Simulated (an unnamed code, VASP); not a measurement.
**One calculation of GaN, two programs**

```
CELL_PARAMETERS angstrom
0.00000 2.09103 2.09103
2.09103 0.00000 2.09103
2.09103 2.09103 0.00000
ATOMIC_POSITIONS crystal
Ga 0.00000 0.00000 0.00000
N 0.50000 0.50000 0.50000
```

Alike in both runs: functional LDA; k mesh 8 × 8 × 8; occupations gaussian, width 0.1 eV; no spin polarisation.

The unnamed code relaxed the structure, and its values are those at the end. VASP's run is a single point on that final structure, the one shown.

|  | VASP | unnamed code |
| --- | --- | --- |
| version | VASP 6.6.1 | unnamed code |
| potentials or method | VASP PAW LDA potentials, release 64 (Ga_d, N_h) | scalar-relativistic, plane waves, PAW |
| plane-wave cutoff (eV) | 1330 | 420 |
| valence electrons in the cell | 18 | 18 |

The unnamed code gave:

- gap on the k mesh at the Fermi level (eV): 0.62
- least direct gap on the mesh (eV): 3.22
- pressure (GPa): -0.2

Q: Estimate VASP's values.

A: gap on the k mesh at the Fermi level (eV): 0.63; least direct gap on the mesh (eV): 3.24; pressure (GPa): 1.1.

The unnamed code warns that its potentials were made for another functional, while VASP's fit it. LDA's correlation is that of Perdew and Zunger in VASP and of Perdew and Wang (1992) in the unnamed code.

Cost of the runs:

- unnamed code: 2.2 s of wall time on 2 threads of an Arm Neoverse V1, started by `dft run input.yaml --threads 2 --pin off --max-ram 5120MiB --backend cpu --events-out ev --progress --plain --runs-dir out`.

Each run was timed once on a host shared with other jobs, which can slow it. The unnamed code's time covers its whole relaxation, of 5 steps. The unnamed code was a development build. These times show the scale of the cost.
